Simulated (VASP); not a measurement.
NbC, 2 atoms in the cell. It takes space group Fm-3m (No. 225, cubic). The conventional cell has a = 4.450 Å, b = 4.450 Å, c = 4.450 Å, α = 90.00°, β = 90.00°, γ = 90.00°. Within 2.9 Å of Nb (site symmetry m-3m) lie 6 C at 2.22 Å. C (site symmetry m-3m) has 6 Nb at 2.22 Å within 2.9 Å. 

| Item | Value |
| --- | --- |
| Program | VASP 6.6.1 |
| Task | single point |
| Functional | PBEsol |
| Potentials or basis | VASP PAW PBE potentials, release 64 (Nb_sv, C) |
| Cutoff | 600 eV |
| k mesh | 11 × 11 × 11 |
| Occupations | methfessel-paxton, width 0.1 eV |
| Spin | no spin polarisation |
| Dipole correction | no |
| Further INCAR settings | ALGO = Normal; EDIFF = 1e-06; NBANDS = 16 |

Potentials or basis: VASP PAW PBE potentials, release 64 (Nb_sv, C).

Command:

```sh
$ cat potpaw_PBE.64/Nb_sv/POTCAR potpaw_PBE.64/C/POTCAR > POTCAR
$ mpirun -np 1 vasp_std > vasp.out
```

Hardware: 1 thread of Intel Xeon 8259CL, with other jobs on the host.

Question: How long does it take, and how much memory?

Answer: It took 49 s on 1 thread of Intel Xeon 8259CL (shared host), peak memory 0.17 GiB. Counts: scf iterations 12, k points 56.
